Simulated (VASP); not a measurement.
# H3CF (P2_1/c) in VASP: notebook, part 2 of 3

VASP 6.6.1. The steps go on from the part before.

## 3. Single point, PBEsol

This run uses another cell than the first one, of 10.08 Å³/atom.

INCAR reads:

```
SYSTEM = H3CF
ALGO     = Normal         ! electronic algorithm
EDIFF    = 1E-6           ! SCF threshold, eV
ENCUT    = 600            ! plane-wave cutoff, eV
GGA      = PS             ! functional
GGA_COMPAT= .FALSE.      
ISIF     = 2              ! what is computed and relaxed
ISMEAR   = -1             ! smearing method
LASPH    = .TRUE.         ! aspherical terms in the spheres
LCHARG   = .TRUE.         ! write CHGCAR
LELF     = .TRUE.         ! ELF
LREAL    = .FALSE.        ! projectors in reciprocal space
LVHAR    = .TRUE.       
LWAVE    = .FALSE.        ! write WAVECAR
NBANDS   = 44             ! bands
NELM     = 120            ! most SCF steps
PREC     = Accurate       ! precision mode
SIGMA    = 0.02           ! smearing width, eV
```

KPOINTS reads:

```
k-points
0
G
  2 2 2
  0 0 0
```

POSCAR reads:

```
H3CF
1.0
    3.9280837379      0.0000000000     -0.2383903171
    0.0000000000      7.8071125495      0.0000000000
   -2.9969377091      0.0000000000      6.7573482852
H C F
12 4 4
Direct
    0.1760175142      0.6479292447      0.3766758656
    0.8239824858      0.1479292447      0.1233241344
    0.8239824858      0.3520707553      0.6233241344
    0.1760175142      0.8520707553      0.8766758656
    0.9182756747      0.6293479269      0.1021389903
    0.0817243253      0.1293479269      0.3978610097
    0.0817243253      0.3706520731      0.8978610097
    0.9182756747      0.8706520731      0.6021389903
    0.7262164243      0.5336737607      0.2584150539
    0.2737835757      0.0336737607      0.2415849461
    0.2737835757      0.4663262393      0.7415849461
    0.7262164243      0.9663262393      0.7584150539
    0.8916797759      0.6414905552      0.2434043533
    0.1083202241      0.1414905552      0.2565956467
    0.1083202241      0.3585094448      0.7565956467
    0.8916797759      0.8585094448      0.7434043533
    0.6956205248      0.7940001239      0.2334538506
    0.3043794752      0.2940001239      0.2665461494
    0.3043794752      0.2059998761      0.7665461494
    0.6956205248      0.7059998761      0.7334538506
```

Potentials or basis: VASP PAW PBE potentials, release 64 (H, C, F).

Started as:

```bash
cat potpaw_PBE.64/H/POTCAR potpaw_PBE.64/C/POTCAR potpaw_PBE.64/F/POTCAR > POTCAR
mpirun -np 1 vasp_std > vasp.out
```

OUTCAR:

```text
SYSTEM = H3CF
   EDIFF = 1E-6
   ENCUT = 600
   GGA = PS
   ISIF = 2
   ISMEAR = -1
   LASPH = .TRUE.
   LREAL = .FALSE.
   NELM = 120
   PREC = Accurate

 ion  position               nearest neighbor table
   1  0.176  0.648  0.377-  13 1.10
   2  0.824  0.148  0.123-  14 1.10
   3  0.824  0.352  0.623-  15 1.10
   4  0.176  0.852  0.877-  16 1.10
   5  0.918  0.629  0.102-  13 1.10
   6  0.082  0.129  0.398-  14 1.10
   7  0.082  0.371  0.898-  15 1.10
   8  0.918  0.871  0.602-  16 1.10
   9  0.726  0.534  0.258-  13 1.10
  10  0.274  0.034  0.242-  14 1.10
  11  0.274  0.466  0.742-  15 1.10
  12  0.726  0.966  0.758-  16 1.10
  13  0.892  0.641  0.243-   1 1.10   5 1.10   9 1.10  17 1.40
  14  0.108  0.141  0.257-   2 1.10   6 1.10  10 1.10  18 1.40
  15  0.108  0.359  0.757-   3 1.10   7 1.10  11 1.10  19 1.40
  16  0.892  0.859  0.743-   4 1.10   8 1.10  12 1.10  20 1.40
  17  0.696  0.794  0.233-  13 1.40
  18  0.304  0.294  0.267-  14 1.40
  19  0.304  0.206  0.767-  15 1.40
  20  0.696  0.706  0.733-  16 1.40

  LATTYP: Found a simple monoclinic cell.
 ALAT       =     3.9353108893
 B/A-ratio  =     1.9838616997
 C/A-ratio  =     1.6733425289
 COS(beta)  =    -0.0811731882

  Lattice vectors:

 A1 = (   3.9280837379,   0.0000000000,  -0.2383903171)
 A2 = (   0.0000000000,  -7.8071125495,   0.0000000000)
 A3 = (  -0.9311460288,   0.0000000000,  -6.5189579681)

Analysis of symmetry for initial positions (statically):
=====================================================================
 Subroutine PRICEL returns:
 Original cell was already a primitive cell.

 Routine SETGRP: Setting up the symmetry group for a
 simple monoclinic supercell.

 Subroutine GETGRP returns: Found  4 space group operations
[... 157 lines left out ...]
     AMIX     =   0.40;   BMIX     =  1.00
     AMIX_MAG =   1.60;   BMIX_MAG =  1.00
  volume/ion in A,a.u.               =      10.08        68.04
  Fermi-wavevector in a.u.,A,eV,Ry     =   1.068083  2.018384 15.521536  1.140801
  Thomas-Fermi vector in A             =   2.203720
   LORBIT       =      0    0 simple, 1 ext, 2 COOP (PROOUT), +10 PAW based schemes
   GGA     = PS    functional components
   LHFCALC =     F    Hartree Fock is set to
   AEXX    =    0.0000 exact exchange contribution
   IVDW    =     0    specifies the selected vdW correction
   LEPSILON=     F    determine dielectric tensor
   LRPA    =     F    only Hartree local field effects (RPA)
 non-spin polarized calculation
  energy-cutoff  :      600.00
  volume of cell :      201.65
 maximum number of plane-waves:      6752
 NGX is ok and might be reduce to    32
   NGX = 15   NGY = 31   NGZ = 29

 number of electron      56.0000019 magnetization

 Free energy of the ion-electron system (eV)
  ---------------------------------------------------
  ext. energy  EPLUGINS =         0.00000000
  ---------------------------------------------------
  free energy    TOTEN  =       -97.20604315 eV

  energy without entropy =      -97.20604315  energy(sigma->0) =      -97.20604315

 E-fermi :  -3.5564     XC(G=0):  -7.2746

 val. band max:       -4.0207938747   @ k =   0.0000   0.5000   0.0000
 cond. band min:       2.9051079017   @ k =   0.0000   0.5000   0.0000
 fundamental gap:      6.9259017763
 Fermi energy:        -3.5564221528

 k-point     1 :       0.0000    0.0000    0.0000
  band No.  band energies     occupation
      1     -26.2571      2.00000
      2     -26.2398      2.00000
      3     -26.2222      2.00000
      4     -26.2085      2.00000
      5     -13.7244      2.00000
      6     -13.5084      2.00000
[... 333 lines left out ...]
     39       6.2014      0.00000
     40       6.2014      0.00000
 [bands above 40 left out]

------------------------ aborting loop because EDIFF is reached ----------------------------------------

  FORCE on cell =-STRESS in cart. coord.  units (eV):
  Direction    XX          YY          ZZ          XY          YZ          ZX
  --------------------------------------------------------------------------------------
  -------------------------------------------------------------------------------------
  Total        0.2087258      0.8629434     -0.2124701      0.0000000      0.0000000     -0.0360448
  in kB        1.6583985      6.8563829     -1.6881481      0.0000000      0.0000000     -0.2863881
  external PRESSURE =       2.2755444 kB  Pullay stress =       0.0000000 kB

 VOLUME and BASIS-vectors are now :
 -----------------------------------------------------------------------------
  energy-cutoff  :      600.00
  volume of cell :      201.65
      direct lattice vectors                 reciprocal lattice vectors
     3.928083738  0.000000000 -0.238390317     0.261618768  0.000000000  0.116030005
     0.000000000  7.807112550  0.000000000     0.000000000  0.128088329  0.000000000
    -2.996937709  0.000000000  6.757348285     0.009229564  0.000000000  0.152080430

 POSITION                                       TOTAL-FORCE (eV/Angst)
 -----------------------------------------------------------------------------------
     -0.43746      5.05846      2.50337         0.016978      0.001161      0.018659
      2.86708      1.15490      0.63691        -0.016978      0.001161     -0.018659
      1.36861      2.74866      4.01559        -0.016978     -0.001161     -0.018659
     -1.93593      6.65221      5.88204         0.016978     -0.001161      0.018659
      3.30096      4.91339      0.47128         0.010136     -0.000141     -0.018375
     -0.87134      1.00983      2.66900        -0.010136     -0.000141      0.018375
[... 12 lines left out ...]
     -1.10166      1.60826      5.10726         0.162394     -0.259753      0.005125
      0.53434      5.51182      4.79037        -0.162394     -0.259753     -0.005125
 -----------------------------------------------------------------------------------
    total drift:                               -0.000000      0.000000      0.000000

  FREE ENERGIE OF THE ION-ELECTRON SYSTEM (eV)
  ---------------------------------------------------
  free  energy   TOTEN  =       -97.2060431492 eV

  energy  without entropy=      -97.2060431492  energy(sigma->0) =      -97.20604315
```

OSZICAR:

```text
N       E                     dE             d eps       ncg     rms          rms(c)
DAV:   1     0.316145688949E+03    0.31615E+03   -0.28739E+04   704   0.125E+03
DAV:   2    -0.738650171384E+02   -0.39001E+03   -0.37561E+03   892   0.268E+02
DAV:   3    -0.103692966605E+03   -0.29828E+02   -0.29654E+02   872   0.772E+01
DAV:   4    -0.104119846583E+03   -0.42688E+00   -0.42610E+00   912   0.103E+01
DAV:   5    -0.104124798334E+03   -0.49518E-02   -0.49490E-02   868   0.107E+00    0.163E+01
DAV:   6    -0.983835274573E+02    0.57413E+01   -0.66664E+00   792   0.109E+01    0.842E+00
DAV:   7    -0.972616855644E+02    0.11218E+01   -0.23913E+00   880   0.741E+00    0.319E+00
DAV:   8    -0.971973551717E+02    0.64330E-01   -0.30863E-01   856   0.281E+00    0.402E-01
DAV:   9    -0.972007213897E+02   -0.33662E-02   -0.23144E-02   768   0.685E-01    0.246E-01
DAV:  10    -0.972052166202E+02   -0.44952E-02   -0.44196E-03   760   0.330E-01    0.728E-02
DAV:  11    -0.972059292778E+02   -0.71266E-03   -0.60851E-04   864   0.130E-01    0.261E-02
DAV:  12    -0.972060179309E+02   -0.88653E-04   -0.65769E-05   820   0.462E-02    0.893E-03
DAV:  13    -0.972060423022E+02   -0.24371E-04   -0.30062E-05   784   0.257E-02    0.270E-03
DAV:  14    -0.972060431492E+02   -0.84706E-06   -0.82565E-07   688   0.555E-03
   1 F= -.97206043E+02 E0= -.97206043E+02  d E =-.319562E-10
```

Wall time 3.4 min (1 thread of Intel Xeon 8259CL, shared host); peak memory 0.37 GiB.

Results:

```yaml
Free_energy: -97.2060 eV
Pressure: 0.2 GPa
Largest_force: 0.306 eV/Å
Band_gap_on_the_k_mesh: 6.93 eV
```

Forces in eV/Å, atoms in the order of the input:
```
H    0.017  0.001  0.019
H   -0.017  0.001 -0.019
H   -0.017 -0.001 -0.019
H    0.017 -0.001  0.019
H    0.010  0.000 -0.018
H   -0.010  0.000  0.018
H   -0.010  0.000  0.018
H    0.010  0.000 -0.018
H   -0.020 -0.020  0.004
H    0.020 -0.020 -0.004
H    0.020  0.020 -0.004
H   -0.020  0.020  0.004
C    0.154 -0.242  0.002
C   -0.154 -0.242 -0.002
C   -0.154  0.242 -0.002
C    0.154  0.242  0.002
F   -0.162  0.260 -0.005
F    0.162  0.260  0.005
F    0.162 -0.260  0.005
F   -0.162 -0.260 -0.005
```

Levels at points of the mesh, in eV from the valence-band top:
```csv
k point,band 24,band 25,band 26,band 27,band 28,band 29,band 30,band 31,band 32,band 33
"(0.00, 0.00, 0.00)",-0.53,-0.51,-0.42,-0.02,-0.01,6.98,7.18,7.45,9.12,9.88
"(0.50, 0.00, 0.00)",-0.42,-0.33,-0.32,-0.31,-0.28,7.44,7.62,8.83,8.93,9.26
"(0.00, 0.50, 0.00)",-0.58,-0.49,-0.49,0.00,0.00,6.93,6.93,8.47,8.47,10.06
"(0.50, 0.50, 0.00)",-0.60,-0.30,-0.30,-0.26,-0.26,8.04,8.04,8.21,8.21,9.64
"(0.00, 0.00, 0.50)",-0.53,-0.51,-0.51,-0.26,-0.26,7.75,7.75,8.02,8.02,9.15
"(0.50, 0.00, 0.50)",-0.48,-0.40,-0.40,-0.33,-0.33,7.54,7.54,9.28,9.28,9.49
"(0.00, 0.50, 0.50)",-0.57,-0.39,-0.39,-0.36,-0.36,7.85,7.85,7.88,7.88,9.63
"(0.50, 0.50, 0.50)",-0.47,-0.39,-0.39,-0.35,-0.35,7.87,7.87,8.56,8.56,9.75
```

Caveat: the k points lie up to 0.80 Å⁻¹ apart; this functional lacks dispersion, which holds the molecules together, so the pressure and a relaxed volume are unreliable; the PAW data sets were made with another functional, which shifts forces and pressure a little. A k mesh can miss the band edges.

## 4. Single point, PBE

This run uses another cell than the first one, of 11.59 Å³/atom.

INCAR reads:

```
PREC     = Accurate       # precision mode
ENCUT    = 600            # plane-wave cutoff, eV
EDIFF    = 1E-6           # SCF threshold, eV
ISMEAR   = -1             # smearing method
SIGMA    = 0.02           # smearing width, eV
LREAL    = F              # projectors in reciprocal space
LASPH    = T              # aspherical terms in the spheres
NELM     = 120            # most SCF steps
ALGO     = Normal         # electronic algorithm
ISIF     = 2              # what is computed and relaxed
LWAVE    = F              # write WAVECAR
LCHARG   = F              # write CHGCAR
GGA      = PE             # functional
NBANDS   = 44             # bands
GGA_COMPAT= F
```

KPOINTS reads:

```
Automatic mesh
0
Gamma
  2 2 2
```

POSCAR reads:

```
H3CF
1.0
    4.2207454041      0.0000000000     -0.3444302273
    0.0000000000      7.9985511771      0.0000000000
   -3.3606814025      0.0000000000      7.1420729149
H C F
12 4 4
Direct
    0.1568434930      0.6483116518      0.3749003634
    0.8431565070      0.1483116518      0.1250996366
    0.8431565070      0.3516883482      0.6250996366
    0.1568434930      0.8516883482      0.8749003634
    0.8937705998      0.6370869426      0.1119022180
    0.1062294002      0.1370869426      0.3880977820
    0.1062294002      0.3629130574      0.8880977820
    0.8937705998      0.8629130574      0.6119022180
    0.7253281604      0.5406644689      0.2579897755
    0.2746718396      0.0406644689      0.2420102245
    0.2746718396      0.4593355311      0.7420102245
    0.7253281604      0.9593355311      0.7579897755
    0.8819867906      0.6452808938      0.2473079349
    0.1180132094      0.1452808938      0.2526920651
    0.1180132094      0.3547191062      0.7526920651
    0.8819867906      0.8547191062      0.7473079349
    0.7032151023      0.7957014776      0.2432019153
    0.2967848977      0.2957014776      0.2567980847
    0.2967848977      0.2042985224      0.7567980847
    0.7032151023      0.7042985224      0.7432019153
```

Potentials or basis: VASP PAW PBE potentials, release 64 (H, C, F).

Started as:

```bash
cat potpaw_PBE.64/H/POTCAR potpaw_PBE.64/C/POTCAR potpaw_PBE.64/F/POTCAR > POTCAR
mpirun -np 1 vasp_std > vasp.out
```

OUTCAR:

```text
PREC = Accurate
   ENCUT = 600
   EDIFF = 1E-6
   ISMEAR = -1
   LREAL = F
   LASPH = T
   NELM = 120
   ISIF = 2
   GGA = PE

 ion  position               nearest neighbor table
   1  0.157  0.648  0.375-  13 1.10
   2  0.843  0.148  0.125-  14 1.10
   3  0.843  0.352  0.625-  15 1.10
   4  0.157  0.852  0.875-  16 1.10
   5  0.894  0.637  0.112-  13 1.10
   6  0.106  0.137  0.388-  14 1.10
   7  0.106  0.363  0.888-  15 1.10
   8  0.894  0.863  0.612-  16 1.10
   9  0.725  0.541  0.258-  13 1.10
  10  0.275  0.041  0.242-  14 1.10
  11  0.275  0.459  0.742-  15 1.10
  12  0.725  0.959  0.758-  16 1.10
  13  0.882  0.645  0.247-   5 1.10   1 1.10   9 1.10  17 1.41
  14  0.118  0.145  0.253-   6 1.10   2 1.10  10 1.10  18 1.41
  15  0.118  0.355  0.753-   7 1.10   3 1.10  11 1.10  19 1.41
  16  0.882  0.855  0.747-   8 1.10   4 1.10  12 1.10  20 1.41
  17  0.703  0.796  0.243-  13 1.41
  18  0.297  0.296  0.257-  14 1.41
  19  0.297  0.204  0.757-  15 1.41
  20  0.703  0.704  0.743-  16 1.41

  LATTYP: Found a simple monoclinic cell.
 ALAT       =     4.2347755487
 B/A-ratio  =     1.8887780675
 C/A-ratio  =     1.6179927115
 COS(beta)  =    -0.0444168088

  Lattice vectors:

 A1 = (   4.2207454041,   0.0000000000,  -0.3444302273)
 A2 = (   0.0000000000,  -7.9985511771,   0.0000000000)
 A3 = (  -0.8600640016,   0.0000000000,  -6.7976426876)

Analysis of symmetry for initial positions (statically):
=====================================================================
 Subroutine PRICEL returns:
 Original cell was already a primitive cell.

 Routine SETGRP: Setting up the symmetry group for a
 simple monoclinic supercell.

 Subroutine GETGRP returns: Found  4 space group operations
 (whereof  2 operations were pure point group operations)
[... 157 lines left out ...]
     AMIX_MAG =   1.60;   BMIX_MAG =  1.00
  volume/ion in A,a.u.               =      11.59        78.23
  Fermi-wavevector in a.u.,A,eV,Ry     =   1.019524  1.926621 14.142299  1.039430
  Thomas-Fermi vector in A             =   2.153043
   LORBIT       =      0    0 simple, 1 ext, 2 COOP (PROOUT), +10 PAW based schemes
   GGA     = PE    functional components
   LHFCALC =     F    Hartree Fock is set to
   AEXX    =    0.0000 exact exchange contribution
   IVDW    =     0    specifies the selected vdW correction
   LEPSILON=     F    determine dielectric tensor
   LRPA    =     F    only Hartree local field effects (RPA)
 non-spin polarized calculation
  energy-cutoff  :      600.00
  volume of cell :      231.86
 maximum number of plane-waves:      7768
 NGX is ok and might be reduce to    36
   NGX = 17   NGY = 31   NGZ = 31

 number of electron      56.0000011 magnetization

 Free energy of the ion-electron system (eV)
  ---------------------------------------------------
  ext. energy  EPLUGINS =         0.00000000
  ---------------------------------------------------
  free energy    TOTEN  =       -96.41238155 eV

  energy without entropy =      -96.41238155  energy(sigma->0) =      -96.41238155

 E-fermi :  -4.1760     XC(G=0):  -6.6217

 val. band max:       -4.6676247690   @ k =   0.0000   0.0000   0.0000
 cond. band min:       2.2198117831   @ k =   0.0000   0.5000   0.0000
 fundamental gap:      6.8874365520
 Fermi energy:        -4.1760302067

 k-point     1 :       0.0000    0.0000    0.0000
  band No.  band energies     occupation
      1     -26.6442      2.00000
      2     -26.6331      2.00000
      3     -26.6247      2.00000
      4     -26.6156      2.00000
      5     -14.2078      2.00000
      6     -14.0720      2.00000
[... 333 lines left out ...]
     39       5.5866      0.00000
     40       5.5866      0.00000
 [bands above 40 left out]

------------------------ aborting loop because EDIFF is reached ----------------------------------------

  FORCE on cell =-STRESS in cart. coord.  units (eV):
  Direction    XX          YY          ZZ          XY          YZ          ZX
  --------------------------------------------------------------------------------------
  -------------------------------------------------------------------------------------
  Total        0.1103676      0.7444623     -0.2647341      0.0000000      0.0000000     -0.0533195
  in kB        0.7626626      5.1443847     -1.8293661      0.0000000      0.0000000     -0.3684482
  external PRESSURE =       1.3592270 kB  Pullay stress =       0.0000000 kB

 VOLUME and BASIS-vectors are now :
 -----------------------------------------------------------------------------
  energy-cutoff  :      600.00
  volume of cell :      231.86
      direct lattice vectors                 reciprocal lattice vectors
     4.220745404  0.000000000 -0.344430227     0.246385842  0.000000000  0.115936133
     0.000000000  7.998551177  0.000000000     0.000000000  0.125022642  0.000000000
    -3.360681403  0.000000000  7.142072915     0.011882087  0.000000000  0.145606454

 POSITION                                       TOTAL-FORCE (eV/Angst)
 -----------------------------------------------------------------------------------
     -0.59792      5.18555      2.62354         0.009381      0.000891      0.011747
      3.13833      1.18628      0.60306        -0.009381      0.000891     -0.011747
      1.45799      2.81300      4.17410        -0.009381     -0.000891     -0.011747
     -2.27826      6.81227      6.19458         0.009381     -0.000891      0.011747
      3.39631      5.09577      0.49137         0.005158      0.000117     -0.011519
     -0.85591      1.09650      2.73523        -0.005158      0.000117      0.011519
[... 12 lines left out ...]
     -1.29070      1.63409      5.30289         0.143719     -0.236199     -0.006887
      0.47043      5.63337      5.06579        -0.143719     -0.236199      0.006887
 -----------------------------------------------------------------------------------
    total drift:                                0.000000     -0.000000      0.000000

  FREE ENERGIE OF THE ION-ELECTRON SYSTEM (eV)
  ---------------------------------------------------
  free  energy   TOTEN  =       -96.4123815490 eV

  energy  without entropy=      -96.4123815490  energy(sigma->0) =      -96.41238155
```

Run time: 4.1 min. Hardware: 1 thread of Intel Xeon 8259CL, shared host; peak memory 0.41 GiB.

What came out:

```
Free energy            : -96.4124 eV
Pressure               : 0.1 GPa
Largest force          : 0.277 eV/Å
Band gap on the k mesh : 6.89 eV
```

Forces in eV/Å, atoms in the order of the input:
```
H    0.009  0.001  0.012
H   -0.009  0.001 -0.012
H   -0.009 -0.001 -0.012
H    0.009 -0.001  0.012
H    0.005  0.000 -0.012
H   -0.005  0.000  0.012
H   -0.005  0.000  0.012
H    0.005  0.000 -0.012
H   -0.008 -0.010  0.000
H    0.008 -0.010  0.000
H    0.008  0.010  0.000
H   -0.008  0.010  0.000
C    0.135 -0.227 -0.007
C   -0.135 -0.227  0.007
C   -0.135  0.227  0.007
C    0.135  0.227 -0.007
F   -0.144  0.236  0.007
F    0.144  0.236 -0.007
F    0.144 -0.236 -0.007
F   -0.144 -0.236  0.007
```

Caveat: the k points lie up to 0.74 Å⁻¹ apart; this functional lacks dispersion, which holds the molecules together, so the pressure and a relaxed volume are unreliable. A k mesh can miss the band edges.

(Continued in part 3 of 3.)
